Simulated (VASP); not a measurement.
# WS2 (P1) in VASP: single point with r2SCAN+D3(BJ)

Aim: the single point of WS2 with r2SCAN+D3(BJ).

All numbers are computed with VASP 6.6.1; they aren't measurements. Logs are shortened: lines on timing, memory, paths and dates and some standing lists are left out, and cuts for length are marked.

### Step 1. The cell of the first run

The typed cell holds 3 atoms: a = 6.408 Å, b = 6.450 Å, c = 6.378 Å, α = 28.92°, β = 28.65°, γ = 28.11°.

### Step 2. Single point, r2SCAN+D3(BJ) (the cell strained at random)

POSCAR reads:

```
WS2
1.0
    6.4077726700      0.0000000000      0.0000000000
    5.6888673451      3.0387137271      0.0000000000
    5.5964176496      1.3707115879      2.7338440640
W S
1 2
Direct
    0.0000000000      0.0000000000      0.0000000000
    0.5810000000      0.5810000000      0.5810000000
    0.7503000000      0.7503000000      0.7503000000
```

INCAR.step1 reads:

```
SYSTEM = WS2
PREC = Accurate
ENCUT = 520
ISMEAR = -5
SIGMA = 0.05
LREAL = .FALSE.
LASPH = .TRUE.
NELM = 100
NBANDS = 20
GGA = PE
ALGO = Normal
EDIFF = 1E-4
LWAVE = .TRUE.
LCHARG = .FALSE.
```

INCAR.step2 reads:

```
SYSTEM = WS2
PREC = Accurate
ENCUT = 520
EDIFF = 1E-6
ISMEAR = -5
SIGMA = 0.05
LREAL = .FALSE.
LASPH = .TRUE.
NELM = 100
ALGO = Normal
ISIF = 2
LWAVE = .FALSE.
LCHARG = .FALSE.
METAGGA = R2SCAN
LMIXTAU = .TRUE.
IVDW = 12
VDW_S6 = 1.0
VDW_S8 = 0.78981345
VDW_A1 = 0.49484001
VDW_A2 = 5.73083694
NBANDS = 20
ISTART = 1
```

KPOINTS reads:

```
regular mesh
0
G
  10 10 10
  0 0 0
```

Potentials or basis: VASP PAW PBE potentials, release 64 (W_sv, S).

Started as:

```sh
cat potpaw_PBE.64/W_sv/POTCAR potpaw_PBE.64/S/POTCAR > POTCAR
cp INCAR.step1 INCAR
mpirun -np 1 vasp_std > vasp.out
cp INCAR.step2 INCAR
mpirun -np 1 vasp_std > vasp.out
```

OUTCAR:

```text
SYSTEM = WS2
   PREC = Accurate
   ENCUT = 520
   EDIFF = 1E-6
   ISMEAR = -5
   LREAL = .FALSE.
   LASPH = .TRUE.
   NELM = 100
   ISIF = 2
   METAGGA = R2SCAN
   IVDW = 12
   ISTART = 1
 IVDW          = 12

 ion  position               nearest neighbor table
   1  0.000  0.000  0.000-   3 2.37   3 2.38   2 2.39   2 2.40   3 2.42   2 2.46
   2  0.581  0.581  0.581-   1 2.39   1 2.40   1 2.46
   3  0.750  0.750  0.750-   1 2.37   1 2.38   1 2.42

  Warning from LATTYP: Got some problem with cell dimensions!
  Tried to take original basis but could not verify dimensions!
  LATTYP: Found a triclinic cell.
 ALAT       =     3.1640244298
 B/A-ratio  =     0.9869064230
 C/A-ratio  =     2.0156326070
 COS(alpha) =     0.0071257854
 COS(beta)  =     0.2384740302
 COS(gamma) =     0.4806176031

  Lattice vectors:

 A1 = (   0.8113550204,  -1.3707115879,  -2.7338440640)
 A2 = (   0.7189053249,  -3.0387137271,   0.0000000000)
 A3 = (  -5.5964176496,  -1.3707115879,  -2.7338440640)

Analysis of symmetry for initial positions (statically):
=====================================================================
 Subroutine PRICEL returns:
 Original cell was already a primitive cell.

 Routine SETGRP: Setting up the symmetry group for a
 triclinic supercell.

 Subroutine GETGRP returns: Found  1 space group operations
 (whereof  1 operations were pure point group operations)
 out of a pool of  2 trial point group operations.

The static configuration has the point symmetry C_1 .

Analysis of symmetry for dynamics (positions and initial velocities):
=====================================================================
 Subroutine PRICEL returns:
 Original cell was already a primitive cell.

 Routine SETGRP: Setting up the symmetry group for a
 triclinic supercell.

 Subroutine GETGRP returns: Found  1 space group operations
 (whereof  1 operations were pure point group operations)
 out of a pool of  2 trial point group operations.

The dynamic configuration has the point symmetry C_1 .

 Subroutine INISYM returns: Found  1 space group operations
 (whereof  1 operations are pure point group operations),
 and found     1 'primitive' translations

----------------------------------------------------------------------------------------

                                     Primitive cell

  volume of cell :      53.2317

  direct lattice vectors                    reciprocal lattice vectors
     6.407772670  0.000000000  0.000000000     0.156060468 -0.292165495 -0.172981676
     5.688867345  3.038713727  0.000000000     0.000000000  0.329086610 -0.164999473
     5.596417650  1.370711588  2.733844064     0.000000000  0.000000000  0.365785311

  length of vectors
     6.407772670  6.449573070  6.377510810     0.373681958  0.368134246  0.365785311

  position of ions in fractional coordinates (direct lattice)
     0.000000000  0.000000000  0.000000000
     0.581000000  0.581000000  0.581000000
     0.750300000  0.750300000  0.750300000

  ion indices of the primitive-cell ions
   primitive index   ion index
                 1           1
                 2           2
                 3           3

----------------------------------------------------------------------------------------

 KPOINTS: regular mesh

Automatic generation of k-mesh.
 Grid dimensions read from file:
 generate k-points for:   10   10   10

 Generating k-lattice:

  Cartesian coordinates                     Fractional coordinates (reciprocal lattice)
     0.015606047 -0.029216549 -0.017298168     0.100000000  0.000000000  0.000000000
     0.000000000  0.032908661 -0.016499947     0.000000000  0.100000000  0.000000000
     0.000000000  0.000000000  0.036578531     0.000000000  0.000000000  0.100000000

  Length of vectors
     0.037368196  0.036813425  0.036578531

  Shift w.r.t. Gamma in fractional coordinates (k-lattice)
     0.000000000  0.000000000  0.000000000

 TETIRR: Found   3000 inequivalent tetrahedra from     6000

 Subroutine IBZKPT returns following result:
 ===========================================

 Found    504 irreducible k-points:

 Following reciprocal coordinates:
            Coordinates               Weight
  0.000000  0.000000  0.000000      1.000000
  0.100000  0.000000 -0.000000      2.000000
  0.200000  0.000000 -0.000000      2.000000
  0.300000  0.000000 -0.000000      2.000000
  0.400000  0.000000 -0.000000      2.000000
  0.500000  0.000000 -0.000000      1.000000
[... 16 lines left out ...]
 -0.400000  0.200000  0.000000      2.000000
 -0.300000  0.200000  0.000000      2.000000
 [... further k-points ...]
   k-points           NKPTS =    504   k-points in BZ     NKDIM =    504   number of bands    NBANDS=     20
   number of dos      NEDOS =    301   number of ions     NIONS =      3
   total plane-waves  NPLWV = 110592
   dimension x,y,z NGX =    48 NGY =   48 NGZ =   48
   dimension x,y,z NGXF=    96 NGYF=   96 NGZF=   96
   ions per type =               1   2
   NGX,Y,Z   is equivalent  to a cutoff of  12.45, 12.37, 12.51 a.u.
   NGXF,Y,Z  is equivalent  to a cutoff of  24.91, 24.75, 25.02 a.u.
 SYSTEM =  WS2
   PREC   = accura    normal or accurate (medium, high low for compatibility)
   ISTART =      1    job   : 0-new  1-cont  2-samecut
   ICHARG =      0    charge: 1-file 2-atom 10-const
   ISPIN  =      1    spin polarized calculation?
   LNONCOLLINEAR =      F non collinear calculations
   LSORBIT =      F    spin-orbit coupling
   LASPH  =      T    aspherical Exc in radial PAW
   ENCUT  =  520.0 eV  38.22 Ry    6.18 a.u.  11.91 11.99 11.86*2*pi/ulx,y,z
   NELM   =    100;   NELMIN=  2; NELMDL=  0     # of ELM steps
   EDIFF  = 0.1E-05   stopping-criterion for ELM
   LREAL  =      F    real-space projection
   EDIFFG = 0.1E-04   stopping-criterion for IOM
   NSW    =      0    number of steps for IOM
   IBRION =     -1    ionic relax: 0-MD 1-quasi-New 2-CG
   NFREE  =      0    steps in history (QN), initial steepest desc. (CG)
   ISIF   =      2    stress and relaxation
   ISYM   =      2    0-nonsym 1-usesym 2-fastsym
   POTIM  = 0.5000    time-step for ionic-motion
   TEBEG  =    0.0;   TEEND  =   0.0 temperature during run
   PSTRESS=    0.0 pullay stress
   NELECT =      26.0000    total number of electrons
   NUPDOWN=      -1.0000    fix difference up-down
   EMIN   =  10.00;   EMAX   =-10.00  energy-range for DOS
   EFERMI =   0.00;   METHOD = LEGACY
   ISMEAR =    -5;   SIGMA  =   0.05  broadening in eV -4-tet -1-fermi 0-gaus
   EFERMI_NEDOS =   21; number of points for ismear=-14 and -15
   IALGO  =     38    algorithm
   IMIX   =      4    mixing-type and parameters
     AMIX     =   0.40;   BMIX     =  1.00
     AMIX_MAG =   1.60;   BMIX_MAG =  1.00
  volume/ion in A,a.u.               =      17.74       119.74
  Fermi-wavevector in a.u.,A,eV,Ry     =   1.289266  2.436359 22.615684  1.662206
  Thomas-Fermi vector in A             =   2.421169
   LORBIT       =      0    0 simple, 1 ext, 2 COOP (PROOUT), +10 PAW based schemes
   METAGGA = R2SCAN    functional components
   LHFCALC =     F    Hartree Fock is set to
   AEXX    =    0.0000 exact exchange contribution
   IVDW    =    12    specifies the selected vdW correction
   LEPSILON=     F    determine dielectric tensor
   LRPA    =     F    only Hartree local field effects (RPA)
 non-spin polarized calculation
 Fermi weights with tetrahedron method with Bloechl corrections
  energy-cutoff  :      520.00
  volume of cell :       53.23
 maximum number of plane-waves:      1452
   NGX = 23   NGY = 23   NGZ = 23

 number of electron      26.0000000 magnetization

 Free energy of the ion-electron system (eV)
  ---------------------------------------------------
  ext. energy  EPLUGINS =         0.00000000
  ---------------------------------------------------
  free energy    TOTEN  =       -70.01544132 eV

  energy without entropy =      -70.01544132  energy(sigma->0) =      -70.01544132

 E-fermi :   7.5192     XC(G=0): -11.6646

 val. band max:        7.4070056651   @ k =   0.5000   0.5000   0.5000
 cond. band min:       8.5754263284   @ k =  -0.2000   0.2000   0.0000
 fundamental gap:      1.1684206633
 Fermi energy:         7.5191982114

 k-point     1 :       0.0000    0.0000    0.0000
  band No.  band energies     occupation
      1     -69.2484      2.00000
      2     -32.8588      2.00000
      3     -32.7065      2.00000
      4     -32.6531      2.00000
      5      -9.0327      2.00000
      6      -6.9455      2.00000
[... 12 lines left out ...]
     19      15.8683      0.00000
     20      16.4855      0.00000

 k-point     2 :       0.1000    0.0000   -0.0000
  band No.  band energies     occupation
      1     -69.2462      2.00000
      2     -32.8515      2.00000
      3     -32.7198      2.00000
      4     -32.6888      2.00000
      5      -8.8501      2.00000
      6      -6.8923      2.00000
[... 12 lines left out ...]
     19      16.4058      0.00000
     20      16.6250      0.00000

 k-point     3 :       0.2000    0.0000   -0.0000
  band No.  band energies     occupation
      1     -69.2405      2.00000
      2     -32.8323      2.00000
      3     -32.8004      2.00000
      4     -32.7352      2.00000
      5      -8.3409      2.00000
      6      -6.7435      2.00000
[... 12 lines left out ...]
     19      16.4230      0.00000
     20      16.9907      0.00000

 k-point     4 :       0.3000    0.0000   -0.0000
  band No.  band energies     occupation
      1     -69.2334      2.00000
      2     -32.9224      2.00000
      3     -32.8083      2.00000
      4     -32.7675      2.00000
      5      -7.6267      2.00000
      6      -6.5366      2.00000
[... 429 lines left out ...]
 k-point    23 :      -0.4000    0.2000    0.0000
  band No.  band energies     occupation
      1     -69.2247      2.00000
      2     -33.0132      2.00000
      3     -32.8718      2.00000
      4     -32.7778      2.00000
      5      -6.4440      2.00000
      6      -6.2049      2.00000
[... 12 lines left out ...]
     19      15.8847      0.00000
     20      16.5892      0.00000

 k-point    24 :      -0.3000    0.2000    0.0000
  band No.  band energies     occupation
      1     -69.2261      2.00000
      2     -33.0017      2.00000
      3     -32.8505      2.00000
      4     -32.7830      2.00000
      5      -6.6932      2.00000
      6      -6.2523      2.00000
[... 12 lines left out ...]
     19      15.4996      0.00000
     20      16.4937      0.00000

 [... further k-points ...]

------------------------ aborting loop because EDIFF is reached ----------------------------------------

 Edisp (eV)   -0.60874

 E8    (eV) :    -0.2004

  FORCE on cell =-STRESS in cart. coord.  units (eV):
  Direction    XX          YY          ZZ          XY          YZ          ZX
  --------------------------------------------------------------------------------------
  -------------------------------------------------------------------------------------
  Total       0.30942     0.87990    -0.05697    -0.96792     0.68970     1.04250
  in kB       9.31283    26.48334    -1.71480   -29.13267    20.75861    31.37724
  external pressure =       11.36 kB  Pullay stress =        0.00 kB

 VOLUME and BASIS-vectors are now :
 -----------------------------------------------------------------------------
  energy-cutoff  :      520.00
  volume of cell :       53.23
      direct lattice vectors                 reciprocal lattice vectors
     6.407772670  0.000000000  0.000000000     0.156060468 -0.292165495 -0.172981676
     5.688867345  3.038713727  0.000000000     0.000000000  0.329086610 -0.164999473
     5.596417650  1.370711588  2.733844064     0.000000000  0.000000000  0.365785311

 POSITION                                       TOTAL-FORCE (eV/Angst)
 -----------------------------------------------------------------------------------
      0.00000      0.00000      0.00000        -0.608620     -0.039504      0.036312
     10.27967      2.56188      1.58836         0.261822      0.206134     -0.363019
     13.27510      3.30839      2.05120         0.346798     -0.166630      0.326707
 -----------------------------------------------------------------------------------
    total drift:                                0.000095     -0.000033      0.000051

  FREE ENERGIE OF THE ION-ELECTRON SYSTEM (eV)
  ---------------------------------------------------
  free  energy   TOTEN  =       -70.6241811324 eV

  energy  without entropy=      -70.6241811324  energy(sigma->0) =      -70.62418113
```

It took 34 min on 1 thread of Intel Xeon 6975P-C (Granite Rapids), shared host; peak memory 0.73 GiB.

Results:

| Quantity | Value |
| --- | --- |
| Free energy | -70.6242 eV |
| Pressure | 1.1 GPa |
| Largest force | 0.611 eV/Å |
| Band gap on the k mesh | 1.17 eV (least direct gap 2.20 eV) |
| Dispersion energy per atom | -0.203 eV |

Forces in eV/Å, atoms in the order of the input:
```
W   -0.609 -0.040  0.036
S    0.262  0.206 -0.363
S    0.347 -0.167  0.327
```

Caveat: the cell differs from its parent crystal (the cell strained at random); the PAW data sets were made with another functional, which shifts forces and pressure a little; spin-orbit coupling is left out, which moves the levels of the heavy elements.
